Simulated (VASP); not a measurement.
# Na (Fm-3m) in VASP: a series of runs

Na is run at these levels: r2SCAN; tasks: single point, relaxation of cell and atoms.

All numbers are computed with VASP 6.6.1; they aren't measurements. Logs are shortened: lines on timing, memory, paths and dates and some standing lists are left out, and cuts for length are marked.

### Step 1. The cell of the first run

The structure is cubic, space group Fm-3m (No. 225). Conventional cell: a = 5.528 Å, b = 5.528 Å, c = 5.528 Å, α = 90.00°, β = 90.00°, γ = 90.00°. Within 5.1 Å of Na (site symmetry m-3m) lie 12 Na at 3.91 Å.

This isn't the form of Na at room conditions, which is bcc.

### Step 2. Single point, r2SCAN (42.23 Å³/atom)

File POSCAR:

```
Na
1.0
    0.0000000000      2.7640510321      2.7640510321
    2.7640510321      0.0000000000      2.7640510321
    2.7640510321      2.7640510321      0.0000000000
Na
1
Direct
    0.0000000000      0.0000000000      0.0000000000
```

File INCAR.step1:

```
SYSTEM = Na
PREC = Accurate
ENCUT = 520
ISMEAR = -1
SIGMA = 0.1
LREAL = .FALSE.
LASPH = .TRUE.
NELM = 60
NBANDS = 10
GGA = PE
ALGO = Normal
EDIFF = 1E-4
LWAVE = .TRUE.
LCHARG = .FALSE.
```

File INCAR.step2:

```
SYSTEM = Na
PREC = Accurate
ENCUT = 520
EDIFF = 1E-7
ISMEAR = -1
SIGMA = 0.1
LREAL = .FALSE.
LASPH = .TRUE.
NELM = 60
ALGO = Normal
ISIF = 2
LWAVE = .FALSE.
LCHARG = .FALSE.
METAGGA = R2SCAN
LMIXTAU = .TRUE.
NBANDS = 10
ISTART = 1
```

File KPOINTS:

```
regular mesh
0
G
  12 12 12
  0 0 0
```

Potentials or basis: VASP PAW PBE potentials, release 64 (Na_pv).

Launch:

```
$ cat potpaw_PBE.64/Na_pv/POTCAR > POTCAR
$ cp INCAR.step1 INCAR
$ mpirun -np 1 vasp_std > vasp.out
$ cp INCAR.step2 INCAR
$ mpirun -np 1 vasp_std > vasp.out
```

OUTCAR:

```text
SYSTEM = Na
   PREC = Accurate
   ENCUT = 520
   EDIFF = 1E-7
   ISMEAR = -1
   LREAL = .FALSE.
   LASPH = .TRUE.
   NELM = 60
   ISIF = 2
   METAGGA = R2SCAN
   ISTART = 1

 ion  position               nearest neighbor table
   1  0.000  0.000  0.000-

  LATTYP: Found a face centered cubic cell.
 ALAT       =     5.5281020642

  Lattice vectors:

 A1 = (   0.0000000000,   2.7640510321,   2.7640510321)
 A2 = (   2.7640510321,   0.0000000000,   2.7640510321)
 A3 = (   2.7640510321,   2.7640510321,   0.0000000000)

Analysis of symmetry for initial positions (statically):
=====================================================================
 Subroutine PRICEL returns:
 Original cell was already a primitive cell.

 Routine SETGRP: Setting up the symmetry group for a
 face centered cubic supercell.

 Subroutine GETGRP returns: Found 48 space group operations
 (whereof 48 operations were pure point group operations)
 out of a pool of 48 trial point group operations.

The static configuration has the point symmetry O_h .

Analysis of symmetry for dynamics (positions and initial velocities):
=====================================================================
 Subroutine PRICEL returns:
 Original cell was already a primitive cell.

 Routine SETGRP: Setting up the symmetry group for a
 face centered cubic supercell.

 Subroutine GETGRP returns: Found 48 space group operations
 (whereof 48 operations were pure point group operations)
 out of a pool of 48 trial point group operations.

The dynamic configuration has the point symmetry O_h .

 Subroutine INISYM returns: Found 48 space group operations
 (whereof 48 operations are pure point group operations),
 and found     1 'primitive' translations

----------------------------------------------------------------------------------------

                                     Primitive cell

  volume of cell :      42.2346

  direct lattice vectors                    reciprocal lattice vectors
     0.000000000  2.764051032  2.764051032    -0.180893910  0.180893910  0.180893910
     2.764051032  0.000000000  2.764051032     0.180893910 -0.180893910  0.180893910
     2.764051032  2.764051032  0.000000000     0.180893910  0.180893910 -0.180893910

  length of vectors
     3.908958457  3.908958457  3.908958457     0.313317444  0.313317444  0.313317444

  position of ions in fractional coordinates (direct lattice)
     0.000000000  0.000000000  0.000000000
[... 79 lines left out ...]
   NSW    =      0    number of steps for IOM
   IBRION =     -1    ionic relax: 0-MD 1-quasi-New 2-CG
   NFREE  =      0    steps in history (QN), initial steepest desc. (CG)
   ISIF   =      2    stress and relaxation
   ISYM   =      2    0-nonsym 1-usesym 2-fastsym
   POTIM  = 0.5000    time-step for ionic-motion
   TEBEG  =    0.0;   TEEND  =   0.0 temperature during run
   PSTRESS=    0.0 pullay stress
   NELECT =       7.0000    total number of electrons
   NUPDOWN=      -1.0000    fix difference up-down
   EMIN   =  10.00;   EMAX   =-10.00  energy-range for DOS
   EFERMI =   0.00;   METHOD = LEGACY
   ISMEAR =    -1;   SIGMA  =   0.10  broadening in eV -4-tet -1-fermi 0-gaus
   EFERMI_NEDOS =   21; number of points for ismear=-14 and -15
   IALGO  =     38    algorithm
   IMIX   =      4    mixing-type and parameters
     AMIX     =   0.40;   BMIX     =  1.00
     AMIX_MAG =   1.60;   BMIX_MAG =  1.00
  volume/ion in A,a.u.               =      42.23       285.01
  Fermi-wavevector in a.u.,A,eV,Ry     =   0.899259  1.699353 11.002579  0.808667
  Thomas-Fermi vector in A             =   2.022070
   LORBIT       =      0    0 simple, 1 ext, 2 COOP (PROOUT), +10 PAW based schemes
   METAGGA = R2SCAN    functional components
   LHFCALC =     F    Hartree Fock is set to
   AEXX    =    0.0000 exact exchange contribution
   IVDW    =     0    specifies the selected vdW correction
   LEPSILON=     F    determine dielectric tensor
   LRPA    =     F    only Hartree local field effects (RPA)
 non-spin polarized calculation
  energy-cutoff  :      520.00
  volume of cell :       42.23
 maximum number of plane-waves:      1158
 NGX is ok and might be reduce to    30

 number of electron       7.0000009 magnetization

 Free energy of the ion-electron system (eV)
  ---------------------------------------------------
  ext. energy  EPLUGINS =         0.00000000
  ---------------------------------------------------
  free energy    TOTEN  =        -3.55091237 eV

  energy without entropy =       -3.53581568  energy(sigma->0) =       -3.54336402

 E-fermi :  -0.0177     XC(G=0):  -6.5609

 val. band max:       -0.1290209685   @ k =   0.5000   0.2500   0.0833
 cond. band min:       0.0011038135   @ k =  -0.4167   0.0833   0.0000
 fundamental gap:      0.1301247821
 Fermi energy:        -0.0176937519

 k-point     1 :       0.0000    0.0000    0.0000
  band No.  band energies     occupation
      1     -26.1280      2.00000
      2     -26.1277      2.00000
      3     -26.1277      2.00000
      4      -3.2195      2.00000
      5      11.0000      0.00000
      6      11.0001      0.00000
      7      11.0001      0.00000
      8      12.1951      0.00000
      9      12.6883      0.00000
     10      12.6884      0.00000
[... 287 lines left out ...]
 k-point    24 :      -0.4167    0.1667    0.0000
  band No.  band energies     occupation
      1     -26.1478      2.00000
      2     -26.1349      2.00000
      3     -26.1318      2.00000
      4       0.6416      0.00274
      5       1.6669      0.00000
      6       6.7003      0.00000
      7       8.9709      0.00000
      8       9.8809      0.00000
      9      12.9882      0.00000
     10      14.0723      0.00000

 [... further k-points ...]

------------------------ aborting loop because EDIFF is reached ----------------------------------------

  FORCE on cell =-STRESS in cart. coord.  units (eV):
  Direction    XX          YY          ZZ          XY          YZ          ZX
  --------------------------------------------------------------------------------------
  -------------------------------------------------------------------------------------
  Total       -0.1869045     -0.1869045     -0.1869045      0.0000000      0.0000000     -0.0000000
  in kB       -7.0902621     -7.0902621     -7.0902621      0.0000000      0.0000000     -0.0000000
  external PRESSURE =      -7.0902621 kB  Pullay stress =       0.0000000 kB

 VOLUME and BASIS-vectors are now :
 -----------------------------------------------------------------------------
  energy-cutoff  :      520.00
  volume of cell :       42.23
      direct lattice vectors                 reciprocal lattice vectors
     0.000000000  2.764051032  2.764051032    -0.180893910  0.180893910  0.180893910
     2.764051032  0.000000000  2.764051032     0.180893910 -0.180893910  0.180893910
     2.764051032  2.764051032  0.000000000     0.180893910  0.180893910 -0.180893910

 POSITION                                       TOTAL-FORCE (eV/Angst)
 -----------------------------------------------------------------------------------
      0.00000      0.00000      0.00000         0.000000      0.000000      0.000000
 -----------------------------------------------------------------------------------
    total drift:                               -0.000000     -0.000000      0.000000

  FREE ENERGIE OF THE ION-ELECTRON SYSTEM (eV)
  ---------------------------------------------------
  free  energy   TOTEN  =        -3.5509123693 eV

  energy  without entropy=       -3.5358156772  energy(sigma->0) =       -3.54336402
```

OUTCAR.step1:

```text
SYSTEM = Na
   PREC = Accurate
   ENCUT = 520
   ISMEAR = -1
   LREAL = .FALSE.
   LASPH = .TRUE.
[... 529 lines left out ...]
 -----------------------------------------------------------------------------------
      0.00000      0.00000      0.00000         0.000000      0.000000      0.000000
 -----------------------------------------------------------------------------------
    total drift:                               -0.000000     -0.000000      0.000000

  FREE ENERGIE OF THE ION-ELECTRON SYSTEM (eV)
  ---------------------------------------------------
  free  energy   TOTEN  =        -1.3067594785 eV

  energy  without entropy=       -1.2907952344  energy(sigma->0) =       -1.29877736
```

It took 99 s on 1 thread of Intel Xeon 8481C, shared host; peak memory 0.17 GiB.

What came out:

```yaml
Free_energy: -3.5509 eV
Pressure: -0.7 GPa
Band_gap_on_the_k_mesh: zero (an odd number of electrons rules out a gap without spin polarisation)
```

Levels at points of the mesh, in eV from the Fermi level:
| k point | band 2 | band 3 | band 4 | band 5 | band 6 | band 7 |
| --- | --- | --- | --- | --- | --- | --- |
| (0.00, 0.00, 0.00) | -26.11 | -26.11 | -3.20 | 11.02 | 11.02 | 11.02 |
| (0.50, 0.00, 0.00) | -26.11 | -26.11 | 0.51 | 1.06 | 10.09 | 10.09 |
| (0.50, 0.50, 0.00) | -26.12 | -26.12 | 1.73 | 2.38 | 6.24 | 7.14 |

Caveat: the PAW data sets were made with another functional, which shifts forces and pressure a little.

### Step 3. Relaxation of cell and atoms, r2SCAN

This run uses another cell than the first one, of 37.71 Å³/atom.

File POSCAR:

```
Na
1.0
    0.0000000000      2.6615832179      2.6615832179
    2.6615832179      0.0000000000      2.6615832179
    2.6615832179      2.6615832179      0.0000000000
Na
1
Direct
    0.0000000000      0.0000000000      0.0000000000
```

File INCAR.step1:

```
SYSTEM = Na
  PREC = Accurate
  ENCUT = 600
  ISMEAR = -1
  SIGMA = 0.1
  LREAL = .FALSE.
  LASPH = .TRUE.
  NELM = 80
  GGA = PE
  ALGO = Normal
  EDIFF = 1E-4
  LWAVE = .TRUE.
  LCHARG = .FALSE.
```

File INCAR.step2:

```
SYSTEM = Na
  PREC = Accurate
  ENCUT = 600
  EDIFF = 1E-7
  ISMEAR = -1
  SIGMA = 0.1
  LREAL = .FALSE.
  LASPH = .TRUE.
  NELM = 80
  ALGO = Normal
  ISIF = 3
  LWAVE = .FALSE.
  LCHARG = .FALSE.
  METAGGA = R2SCAN
  LMIXTAU = .TRUE.
  IBRION = 2
  NSW = 80
  EDIFFG = -0.01
  ISTART = 1
```

File KPOINTS:

```
Automatic mesh
0
G
  10 10 10
  0 0 0
```

Potentials or basis: VASP PAW PBE potentials, release 64 (Na_pv).

Launch:

```
$ cat potpaw_PBE.64/Na_pv/POTCAR > POTCAR
$ cp INCAR.step1 INCAR
$ mpirun -np 1 vasp_std > vasp.out
$ cp INCAR.step2 INCAR
$ mpirun -np 1 vasp_std > vasp.out
```

Run time: 3 min. Hardware: 1 thread of Intel Xeon 8481C, shared host; peak memory 0.18 GiB.

It converged, with:

```yaml
Free_energy: -3.5632 eV
Relaxed_volume: 37.12 Å³/atom
Relaxed_cell: a = 3.744 Å, b = 3.744 Å, c = 3.744 Å, α = 60.00°, β = 60.00°, γ = 60.00°
Space_group_after_relaxing_to_0.1_Å: Fm-3m (No. 225)
Energy_gained_by_relaxing: 0.3 meV/atom
Ionic_steps: 3
Pressure_after_relaxing: 0.0 GPa
Band_gap_on_the_k_mesh: zero (an odd number of electrons rules out a gap without spin polarisation)
```

Step by step:
| step | energy change (eV) | largest force (eV/Å) | pressure (GPa) | volume (Å³) |
| --- | --- | --- | --- | --- |
| 1 | 0.0000 | 0.0000 | -0.11 | 37.71 |
| 2 | -0.0001 | 0.0000 | -0.09 | 37.56 |
| 3 | -0.0003 | 0.0000 | 0.02 | 37.12 |

Final structure:
```
CELL_PARAMETERS angstrom
0.00000 2.64776 2.64776
2.64776 0.00000 2.64776
2.64776 2.64776 0.00000
ATOMIC_POSITIONS crystal
Na 0.00000 0.00000 0.00000
```

Levels at points of the mesh, in eV from the Fermi level:
| k point | band 1 | band 2 | band 3 | band 4 | band 5 | band 6 | band 7 |
| --- | --- | --- | --- | --- | --- | --- | --- |
| (0.00, 0.00, 0.00) | -25.95 | -25.95 | -25.95 | -3.43 | 11.81 | 11.81 | 11.81 |
| (0.50, 0.00, 0.00) | -25.99 | -25.96 | -25.96 | 0.56 | 1.23 | 10.80 | 10.80 |
| (0.50, 0.50, 0.00) | -25.99 | -25.97 | -25.97 | 1.90 | 2.58 | 6.63 | 7.82 |

Caveat: the PAW data sets were made with another functional, which shifts forces and pressure a little.

### Step 4. Single point, r2SCAN

This run uses another cell than the first one, of 37.71 Å³/atom.

POSCAR is that of step 3.

File INCAR.step1:

```
SYSTEM = Na
PREC = Accurate ; ENCUT = 520
ISMEAR = -1 ; SIGMA = 0.1
LREAL = .FALSE. ; LASPH = .TRUE.
NELM = 80 ; NBANDS = 10
GGA = PE ; ALGO = Normal
EDIFF = 1E-4 ; LWAVE = .TRUE.
LCHARG = .FALSE.
```

File INCAR.step2:

```
SYSTEM = Na
PREC = Accurate ; ENCUT = 520
EDIFF = 1E-7 ; ISMEAR = -1
SIGMA = 0.1 ; LREAL = .FALSE.
LASPH = .TRUE. ; NELM = 80
ALGO = Normal ; ISIF = 2
LWAVE = .FALSE. ; LCHARG = .TRUE.
METAGGA = R2SCAN ; LMIXTAU = .TRUE.
LELF = .TRUE. ; LVHAR = .TRUE.
NBANDS = 10 ; ISTART = 1
```

File KPOINTS:

```
Automatic mesh
0
G
  17 17 17
  0 0 0
```

Launch:

```
$ cat potpaw_PBE.64/Na_pv/POTCAR > POTCAR
$ cp INCAR.step1 INCAR
$ mpirun -np 1 vasp_std > vasp.out
$ cp INCAR.step2 INCAR
$ mpirun -np 1 vasp_std > vasp.out
```

It took 2.7 min on 1 thread of Intel Xeon 8481C, shared host; peak memory 0.19 GiB.

It converged, with:

```
Free energy            : -3.5610 eV
Pressure               : 0.0 GPa
Band gap on the k mesh : zero (an odd number of electrons rules out a gap without spin polarisation)
```

Levels at points of the mesh, in eV from the Fermi level:
```csv
k point,band 1,band 2,band 3,band 4,band 5,band 6,band 7,band 8,band 9
"(0.00, 0.00, 0.00)",-26.02,-26.02,-26.02,-3.45,11.67,11.67,11.67,12.94,13.70
```

Caveat: the PAW data sets were made with another functional, which shifts forces and pressure a little.

[end of part 1 of 2]

The gap in the log of VASP goes by the Fermi energy; the results here count the filled bands.